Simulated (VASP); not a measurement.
# TiO2 (Pbcn) in VASP: a series of runs

TiO2 is run at these levels: r2SCAN+U; tasks: single point.

Everything below comes from runs of VASP 6.6.1. Logs are shortened: lines on timing, memory, paths and dates and some standing lists are left out, and cuts for length are marked.

### Step 1. The cell of the first run

It takes space group Pbcn (No. 60, orthorhombic). The conventional cell has a = 4.602 Å, b = 5.564 Å, c = 4.917 Å, α = 90.00°, β = 90.00°, γ = 90.00°. Ti (site symmetry 2) has 6 O at 1.92 to 2.07 Å within 2.5 Å. O (site symmetry 1) has 3 Ti at 1.92 to 2.07 Å and 12 O at 2.59 to 3.01 Å within 3.1 Å.

### Step 2. Single point, r2SCAN+U (biaxial strain in the a-b plane: +1.0 %)

Contents of POSCAR:

```
TiO2
1.0
    4.6019317318      0.0000000000      0.0000000000
    0.0000000000      5.5642750640      0.0000000000
    0.0000000000      0.0000000000      4.9174780403
Ti O
4 8
Direct
    0.5000000000      0.6685858255      0.7500000000
    0.0000000000      0.8314141745      0.2500000000
    0.5000000000      0.3314141745      0.2500000000
    0.0000000000      0.1685858255      0.7500000000
    0.7275911767      0.6163679017      0.0809487347
    0.2275911767      0.8836320983      0.9190512653
    0.7724088233      0.8836320983      0.5809487347
    0.2724088233      0.6163679017      0.4190512653
    0.7275911767      0.3836320983      0.5809487347
    0.2275911767      0.1163679017      0.4190512653
    0.7724088233      0.1163679017      0.0809487347
    0.2724088233      0.3836320983      0.9190512653
```

Contents of INCAR.step1:

```
SYSTEM = TiO2
ALGO = Normal
EDIFF = 1E-4
ENCUT = 520
GGA = PE
ISMEAR = 0
KPAR = 4
LASPH = .True.
LCHARG = .False.
LDAU = .True.
LDAUJ = 0 0
LDAUL = 2 -1
LDAUTYPE = 2
LDAUU = 4 0
LMAXMIX = 4
LREAL = .False.
LWAVE = .True.
NBANDS = 60
NELM = 150
PREC = Accurate
SIGMA = 0.02
```

Contents of INCAR.step2:

```
SYSTEM = TiO2
ALGO = Normal
EDIFF = 1E-6
ENCUT = 520
ISIF = 2
ISMEAR = 0
ISTART = 1
KPAR = 4
LASPH = .True.
LCHARG = .False.
LDAU = .True.
LDAUJ = 0 0
LDAUL = 2 -1
LDAUPRINT = 1
LDAUTYPE = 2
LDAUU = 4 0
LMAXMIX = 4
LMIXTAU = .True.
LREAL = .False.
LWAVE = .False.
METAGGA = R2SCAN
NBANDS = 60
NELM = 150
PREC = Accurate
SIGMA = 0.02
```

Contents of KPOINTS:

```
k-points
0
Gamma
  6 4 6
  0 0 0
```

Potentials or basis: VASP PAW PBE potentials, release 64 (Ti_sv, O).

Launch:

```sh
cat potpaw_PBE.64/Ti_sv/POTCAR potpaw_PBE.64/O/POTCAR > POTCAR
cp INCAR.step1 INCAR
mpirun -np 4 vasp_std > vasp.out
cp INCAR.step2 INCAR
mpirun -np 4 vasp_std > vasp.out
```

OUTCAR:

```text
SYSTEM = TiO2
   EDIFF = 1E-6
   ENCUT = 520
   ISIF = 2
   ISMEAR = 0
   ISTART = 1
   LASPH = .True.
   LREAL = .False.
   METAGGA = R2SCAN
   NELM = 150
   PREC = Accurate

 ion  position               nearest neighbor table
   1  0.500  0.669  0.750-   6 1.92   7 1.92   5 1.96   8 1.96   9 2.07  12 2.07
   2  0.000  0.831  0.250-   5 1.92   8 1.92   7 1.96   6 1.96  10 2.07  11 2.07
   3  0.500  0.331  0.250-  10 1.92  11 1.92   9 1.96  12 1.96   5 2.07   8 2.07
   4  0.000  0.169  0.750-   9 1.92  12 1.92  11 1.96  10 1.96   6 2.07   7 2.07
   5  0.728  0.616  0.081-   2 1.92   1 1.96   3 2.07
   6  0.228  0.884  0.919-   1 1.92   2 1.96   4 2.07
   7  0.772  0.884  0.581-   1 1.92   2 1.96   4 2.07
   8  0.272  0.616  0.419-   2 1.92   1 1.96   3 2.07
   9  0.728  0.384  0.581-   4 1.92   3 1.96   1 2.07
  10  0.228  0.116  0.419-   3 1.92   4 1.96   2 2.07
  11  0.772  0.116  0.081-   3 1.92   4 1.96   2 2.07
  12  0.272  0.384  0.919-   4 1.92   3 1.96   1 2.07

  LATTYP: Found a simple orthorhombic cell.
 ALAT       =     4.6019317318
 B/A-ratio  =     1.0685682289
 C/A-ratio  =     1.2091172552

  Lattice vectors:

 A1 = (  -4.6019317318,   0.0000000000,   0.0000000000)
 A2 = (   0.0000000000,   0.0000000000,   4.9174780403)
 A3 = (   0.0000000000,   5.5642750640,   0.0000000000)

Analysis of symmetry for initial positions (statically):
=====================================================================
 Subroutine PRICEL returns:
 Original cell was already a primitive cell.

 Routine SETGRP: Setting up the symmetry group for a
 simple orthorhombic supercell.

 Subroutine GETGRP returns: Found  8 space group operations
 (whereof  2 operations were pure point group operations)
 out of a pool of  8 trial point group operations.

The static configuration has the point symmetry S_2 .
 The point group associated with its full space group is D_2h.

Analysis of symmetry for dynamics (positions and initial velocities):
=====================================================================
 Subroutine PRICEL returns:
 Original cell was already a primitive cell.

 Routine SETGRP: Setting up the symmetry group for a
 simple orthorhombic supercell.

 Subroutine GETGRP returns: Found  8 space group operations
 (whereof  2 operations were pure point group operations)
 out of a pool of  8 trial point group operations.

The dynamic configuration has the point symmetry S_2 .
 The point group associated with its full space group is D_2h.

 Subroutine INISYM returns: Found  8 space group operations
 (whereof  2 operations are pure point group operations),
 and found     1 'primitive' translations

----------------------------------------------------------------------------------------

                                     Primitive cell

  volume of cell :     125.9190

  direct lattice vectors                    reciprocal lattice vectors
     4.601931732  0.000000000  0.000000000     0.217300051  0.000000000  0.000000000
     0.000000000  5.564275064  0.000000000     0.000000000  0.179717931  0.000000000
     0.000000000  0.000000000  4.917478040     0.000000000  0.000000000  0.203356272

  length of vectors
     4.601931732  5.564275064  4.917478040     0.217300051  0.179717931  0.203356272

  position of ions in fractional coordinates (direct lattice)
     0.500000000  0.668585826  0.750000000
     0.000000000  0.831414174  0.250000000
     0.500000000  0.331414174  0.250000000
     0.000000000  0.168585826  0.750000000
[... 83 lines left out ...]
   NGX,Y,Z   is equivalent  to a cutoff of  13.01, 12.55, 13.52 a.u.
   NGXF,Y,Z  is equivalent  to a cutoff of  26.01, 25.10, 27.05 a.u.
 SYSTEM =  TiO2
   PREC   = accura    normal or accurate (medium, high low for compatibility)
   ISTART =      1    job   : 0-new  1-cont  2-samecut
   ICHARG =      0    charge: 1-file 2-atom 10-const
   ISPIN  =      1    spin polarized calculation?
   LNONCOLLINEAR =      F non collinear calculations
   LSORBIT =      F    spin-orbit coupling
   LASPH  =      T    aspherical Exc in radial PAW
   ENCUT  =  520.0 eV  38.22 Ry    6.18 a.u.   8.56 10.35  9.14*2*pi/ulx,y,z
   NELM   =    150;   NELMIN=  2; NELMDL=  0     # of ELM steps
   EDIFF  = 0.1E-05   stopping-criterion for ELM
   LREAL  =      F    real-space projection
   EDIFFG = 0.1E-04   stopping-criterion for IOM
   NSW    =      0    number of steps for IOM
   IBRION =     -1    ionic relax: 0-MD 1-quasi-New 2-CG
   NFREE  =      0    steps in history (QN), initial steepest desc. (CG)
   ISIF   =      2    stress and relaxation
   ISYM   =      2    0-nonsym 1-usesym 2-fastsym
   POTIM  = 0.5000    time-step for ionic-motion
   TEBEG  =    0.0;   TEEND  =   0.0 temperature during run
   PSTRESS=    0.0 pullay stress
   NELECT =      96.0000    total number of electrons
   NUPDOWN=      -1.0000    fix difference up-down
   EMIN   =  10.00;   EMAX   =-10.00  energy-range for DOS
   EFERMI =   0.00;   METHOD = LEGACY
   ISMEAR =     0;   SIGMA  =   0.02  broadening in eV -4-tet -1-fermi 0-gaus
   EFERMI_NEDOS =   21; number of points for ismear=-14 and -15
   IALGO  =     38    algorithm
   IMIX   =      4    mixing-type and parameters
     AMIX     =   0.40;   BMIX     =  1.00
     AMIX_MAG =   1.60;   BMIX_MAG =  1.00
  volume/ion in A,a.u.               =      10.49        70.81
  Fermi-wavevector in a.u.,A,eV,Ry     =   1.495552  2.826183 30.431821  2.236676
  Thomas-Fermi vector in A             =   2.607682
   LORBIT       =      0    0 simple, 1 ext, 2 COOP (PROOUT), +10 PAW based schemes
 LDA+U is selected, type is set to LDAUTYPE =  2
   angular momentum for each species LDAUL =     2   -1
   U (eV)           for each species LDAUU =   4.0  0.0
   J (eV)           for each species LDAUJ =   0.0  0.0
   METAGGA = R2SCAN    functional components
   LHFCALC =     F    Hartree Fock is set to
   AEXX    =    0.0000 exact exchange contribution
   IVDW    =     0    specifies the selected vdW correction
   LEPSILON=     F    determine dielectric tensor
   LRPA    =     F    only Hartree local field effects (RPA)
 non-spin polarized calculation
 Gauss-broadening in eV      SIGMA  =   0.02
  energy-cutoff  :      520.00
  volume of cell :      125.92
 maximum number of plane-waves:      3420
 NGX is ok and might be reduce to    36

atom =   1  type =  1  l = 2

 onsite density matrix

spin component  1
[... 116 lines left out ...]
  o =  0.0834  v = -0.5613  0.8276 -0.0000 -0.0000 -0.0000  0.0000  0.0000  0.0000  0.0000  0.0000      0.0000  0.0000  0.0000  0.0000  0.0000  0.0000  0.0000  0.0000  0.0000  0.0000
  o =  0.0834  v =  0.0000  0.0000  0.0000  0.0000  0.0000 -0.5613  0.8276 -0.0000 -0.0000 -0.0000      0.0000  0.0000  0.0000  0.0000  0.0000  0.0000  0.0000  0.0000  0.0000  0.0000
  o =  0.0853  v =  0.0000  0.0000  0.7756  0.5714  0.2683  0.0000  0.0000  0.0000  0.0000  0.0000      0.0000  0.0000  0.0000  0.0000  0.0000  0.0000  0.0000  0.0000  0.0000  0.0000
  o =  0.0853  v =  0.0000  0.0000  0.0000  0.0000  0.0000  0.0000  0.0000  0.7756  0.5714  0.2683      0.0000  0.0000  0.0000  0.0000  0.0000  0.0000  0.0000  0.0000  0.0000  0.0000
  o =  0.0992  v =  0.0000  0.0000  0.0000  0.0000  0.0000  0.0000  0.0000 -0.3419  0.0230  0.9394      0.0000  0.0000  0.0000  0.0000  0.0000  0.0000  0.0000  0.0000  0.0000  0.0000
  o =  0.0992  v =  0.0000  0.0000 -0.3419  0.0230  0.9394  0.0000  0.0000  0.0000  0.0000  0.0000      0.0000  0.0000  0.0000  0.0000  0.0000  0.0000  0.0000  0.0000  0.0000  0.0000
  o =  0.2347  v = -0.8276 -0.5613  0.0000  0.0000  0.0000  0.0000  0.0000  0.0000  0.0000  0.0000      0.0000  0.0000  0.0000  0.0000  0.0000  0.0000  0.0000  0.0000  0.0000  0.0000
  o =  0.2347  v =  0.0000  0.0000  0.0000  0.0000  0.0000 -0.8276 -0.5613  0.0000  0.0000  0.0000      0.0000  0.0000  0.0000  0.0000  0.0000  0.0000  0.0000  0.0000  0.0000  0.0000
  o =  0.2539  v =  0.0000  0.0000 -0.5306  0.8204 -0.2132  0.0000  0.0000  0.0000  0.0000  0.0000      0.0000  0.0000  0.0000  0.0000  0.0000  0.0000  0.0000  0.0000  0.0000  0.0000
  o =  0.2539  v =  0.0000  0.0000  0.0000  0.0000  0.0000  0.0000  0.0000 -0.5306  0.8204 -0.2132      0.0000  0.0000  0.0000  0.0000  0.0000  0.0000  0.0000  0.0000  0.0000  0.0000

 number of electron      96.0000004 magnetization

 Free energy of the ion-electron system (eV)
  ---------------------------------------------------
  ext. energy  EPLUGINS =         0.00000000
  ---------------------------------------------------
  free energy    TOTEN  =      -129.32652385 eV

  energy without entropy =     -129.32652385  energy(sigma->0) =     -129.32652385

 E-fermi :   4.4976     XC(G=0): -12.1469

 val. band max:        4.3698203259   @ k =   0.0000   0.0000   0.0000
 cond. band min:       7.8184971806   @ k =   0.0000   0.0000   0.5000
 fundamental gap:      3.4486768547
 Fermi energy:         4.4976175102

 k-point     1 :       0.0000    0.0000    0.0000
  band No.  band energies     occupation
      1     -55.4221      2.00000
      2     -55.4038      2.00000
      3     -55.3933      2.00000
      4     -55.3887      2.00000
      5     -30.7199      2.00000
      6     -30.6460      2.00000
[... 1501 lines left out ...]
     59       9.1331      0.00000
     60       9.1331      0.00000

 [... further k-points ...]

------------------------ aborting loop because EDIFF is reached ----------------------------------------

  FORCE on cell =-STRESS in cart. coord.  units (eV):
  Direction    XX          YY          ZZ          XY          YZ          ZX
  --------------------------------------------------------------------------------------
  -------------------------------------------------------------------------------------
  Total        0.7052212     -0.1242307      3.6938440      0.0000000      0.0000000      0.0000000
  in kB        8.9731465     -1.5806965     47.0000096      0.0000000      0.0000000      0.0000000
  external PRESSURE =      18.1308199 kB  Pullay stress =       0.0000000 kB

 VOLUME and BASIS-vectors are now :
 -----------------------------------------------------------------------------
  energy-cutoff  :      520.00
  volume of cell :      125.92
      direct lattice vectors                 reciprocal lattice vectors
     4.601931732  0.000000000  0.000000000     0.217300051  0.000000000  0.000000000
     0.000000000  5.564275064  0.000000000     0.000000000  0.179717931  0.000000000
     0.000000000  0.000000000  4.917478040     0.000000000  0.000000000  0.203356272

 POSITION                                       TOTAL-FORCE (eV/Angst)
 -----------------------------------------------------------------------------------
      2.30097      3.72020      3.68811        -0.000000     -0.198325      0.000000
      0.00000      4.62622      1.22937         0.000000      0.198325      0.000000
      2.30097      1.84408      1.22937         0.000000      0.198325     -0.000000
      0.00000      0.93806      3.68811         0.000000     -0.198325     -0.000000
      3.34832      3.42964      0.39806         0.005229     -0.116092      0.065786
      1.04736      4.91677      4.51941         0.005229      0.116092     -0.065786
      3.55457      4.91677      2.85680        -0.005229      0.116092      0.065786
      1.25361      3.42964      2.06068        -0.005229     -0.116092     -0.065786
      3.34832      2.13463      2.85680         0.005229      0.116092      0.065786
      1.04736      0.64750      2.06068         0.005229     -0.116092     -0.065786
      3.55457      0.64750      0.39806        -0.005229     -0.116092      0.065786
      1.25361      2.13463      4.51941        -0.005229      0.116092     -0.065786
 -----------------------------------------------------------------------------------
    total drift:                               -0.000000      0.000000      0.000000

  FREE ENERGIE OF THE ION-ELECTRON SYSTEM (eV)
  ---------------------------------------------------
  free  energy   TOTEN  =      -129.3265238480 eV

  energy  without entropy=     -129.3265238480  energy(sigma->0) =     -129.32652385
```

It took 10 min on 4 MPI ranks of Intel Xeon Platinum 8259CL at 2.50GHz (Skylake/Cascade Lake), shared host; peak memory 0.42 GiB.

What came out:

```
Free energy            : -129.3265 eV
Pressure               : 1.8 GPa
Largest force          : 0.198 eV/Å
Band gap on the k mesh : 3.45 eV (least direct gap 3.48 eV)
```

Forces in eV/Å, atoms in the order of the input:
```
Ti   0.000 -0.198  0.000
Ti   0.000  0.198  0.000
Ti   0.000  0.198  0.000
Ti   0.000 -0.198  0.000
O    0.005 -0.116  0.066
O    0.005  0.116 -0.066
O   -0.005  0.116  0.066
O   -0.005 -0.116 -0.066
O    0.005  0.116  0.066
O    0.005 -0.116 -0.066
O   -0.005 -0.116  0.066
O   -0.005  0.116 -0.066
```

Eigenvalues of the final occupation matrices:
| site | spin | trace | eigenvalues |
| --- | --- | --- | --- |
| site 1 d | 1 | 0.76 | 0.08 0.09 0.10 0.23 0.25 |
| site 1 d | 2 | 0.76 | 0.08 0.09 0.10 0.23 0.25 |
| site 2 d | 1 | 0.76 | 0.08 0.09 0.10 0.23 0.25 |
| site 2 d | 2 | 0.76 | 0.08 0.09 0.10 0.23 0.25 |
| site 3 d | 1 | 0.76 | 0.08 0.09 0.10 0.23 0.25 |
| site 3 d | 2 | 0.76 | 0.08 0.09 0.10 0.23 0.25 |
| site 4 d | 1 | 0.76 | 0.08 0.09 0.10 0.23 0.25 |
| site 4 d | 2 | 0.76 | 0.08 0.09 0.10 0.23 0.25 |

Caveat: the cell differs from its parent crystal (biaxial strain in the a-b plane: +1.0 %); the PAW data sets were made with another functional, which shifts forces and pressure a little.

### Step 3. Single point, r2SCAN+U (biaxial strain in the a-b plane: +2.0 %)

Contents of POSCAR:

```
TiO2
1.0
    4.6474954123      0.0000000000      0.0000000000
    0.0000000000      5.6193668964      0.0000000000
    0.0000000000      0.0000000000      4.8877950742
Ti O
4 8
Direct
    0.5000000000      0.6708560041      0.7500000000
    0.0000000000      0.8291439959      0.2500000000
    0.5000000000      0.3291439959      0.2500000000
    0.0000000000      0.1708560041      0.7500000000
    0.7271562047      0.6166087122      0.0816330284
    0.2271562047      0.8833912878      0.9183669716
    0.7728437953      0.8833912878      0.5816330284
    0.2728437953      0.6166087122      0.4183669716
    0.7271562047      0.3833912878      0.5816330284
    0.2271562047      0.1166087122      0.4183669716
    0.7728437953      0.1166087122      0.0816330284
    0.2728437953      0.3833912878      0.9183669716
```

Contents of INCAR.step1:

```
  PREC = Accurate
  ENCUT = 520
  ISMEAR = 0
  SIGMA = 0.02
  LREAL = F
  LASPH = T
  NELM = 150
  LMAXMIX = 4
  LDAU = T
  LDAUTYPE = 2
  LDAUL = 2 -1
  LDAUU = 4 0
  LDAUJ = 0 0
  NBANDS = 60
  GGA = PE
  ALGO = Normal
  EDIFF = 1E-4
  LWAVE = T
  LCHARG = F
  KPAR = 4
```

Contents of INCAR.step2:

```
  PREC = Accurate
  ENCUT = 520
  EDIFF = 1E-6
  ISMEAR = 0
  SIGMA = 0.02
  LREAL = F
  LASPH = T
  NELM = 150
  ALGO = Normal
  ISIF = 2
  LWAVE = F
  LCHARG = F
  LMAXMIX = 4
  LDAU = T
  LDAUTYPE = 2
  LDAUL = 2 -1
  LDAUU = 4 0
  LDAUJ = 0 0
  LDAUPRINT = 1
  METAGGA = R2SCAN
  LMIXTAU = T
  NBANDS = 60
  ISTART = 1
  KPAR = 4
```

Contents of KPOINTS:

```
regular mesh
0
Gamma
  6 4 6
```

Potentials or basis: VASP PAW PBE potentials, release 64 (Ti_sv, O).

Launch:

```sh
cat potpaw_PBE.64/Ti_sv/POTCAR potpaw_PBE.64/O/POTCAR > POTCAR
cp INCAR.step1 INCAR
mpirun -np 4 vasp_std > vasp.out
cp INCAR.step2 INCAR
mpirun -np 4 vasp_std > vasp.out
```

It took 13 min on 4 MPI ranks of Oxide Virtual Turin-like, shared host; peak memory 0.39 GiB.

The run converged. Its results:

| Quantity | Value |
| --- | --- |
| Free energy | -129.2741 eV |
| Pressure | -0.7 GPa |
| Largest force | 0.223 eV/Å |
| Band gap on the k mesh | 3.43 eV |

Forces on the atoms (eV/Å):
```
Ti   0.000 -0.223  0.000
Ti   0.000  0.223  0.000
Ti   0.000  0.223  0.000
Ti   0.000 -0.223  0.000
O   -0.008 -0.114  0.060
O   -0.008  0.114 -0.060
O    0.008  0.114  0.060
O    0.008 -0.114 -0.060
O   -0.008  0.114  0.060
O   -0.008 -0.114 -0.060
O    0.008 -0.114  0.060
O    0.008  0.114 -0.060
```

Stress tensor (GPa, compression positive):
```
-2.49  0.00  0.00
 0.00 -3.81  0.00
 0.00  0.00  4.09
```

Levels at points of the mesh, in eV from the valence-band top:
```csv
k point,band 45,band 46,band 47,band 48,band 49,band 50,band 51,band 52
"(0.00, 0.00, 0.00)",-0.46,-0.26,-0.01,0.00,3.44,3.51,3.60,3.61
"(0.50, 0.00, 0.00)",-0.37,-0.37,-0.17,-0.17,3.88,3.88,4.10,4.10
"(0.00, 0.50, 0.00)",-1.11,-1.11,-0.10,-0.10,3.72,3.72,4.00,4.00
"(0.50, 0.50, 0.00)",-0.49,-0.49,-0.31,-0.31,3.73,3.73,3.82,3.82
"(0.00, 0.00, 0.50)",-0.37,-0.37,-0.28,-0.28,3.43,3.43,3.89,3.89
"(0.50, 0.00, 0.50)",-0.49,-0.49,-0.49,-0.49,3.75,3.75,3.75,3.75
"(0.00, 0.50, 0.50)",-0.39,-0.39,-0.39,-0.39,3.76,3.76,3.76,3.76
"(0.50, 0.50, 0.50)",-0.72,-0.72,-0.72,-0.72,3.72,3.72,3.72,3.72
```

Eigenvalues of the final occupation matrices:
```
    site  spin  trace               eigenvalues
site 1 d     1   0.75  0.08 0.08 0.10 0.23 0.25
site 1 d     2   0.75  0.08 0.08 0.10 0.23 0.25
site 2 d     1   0.75  0.08 0.08 0.10 0.23 0.25
site 2 d     2   0.75  0.08 0.08 0.10 0.23 0.25
site 3 d     1   0.75  0.08 0.08 0.10 0.23 0.25
site 3 d     2   0.75  0.08 0.08 0.10 0.23 0.25
site 4 d     1   0.75  0.08 0.08 0.10 0.23 0.25
site 4 d     2   0.75  0.08 0.08 0.10 0.23 0.25
```

Caveat: the cell differs from its parent crystal (biaxial strain in the a-b plane: +2.0 %); the stress differs along the axes, from -4 to 4 GPa; the PAW data sets were made with another functional, which shifts forces and pressure a little. A k mesh can miss the band edges.
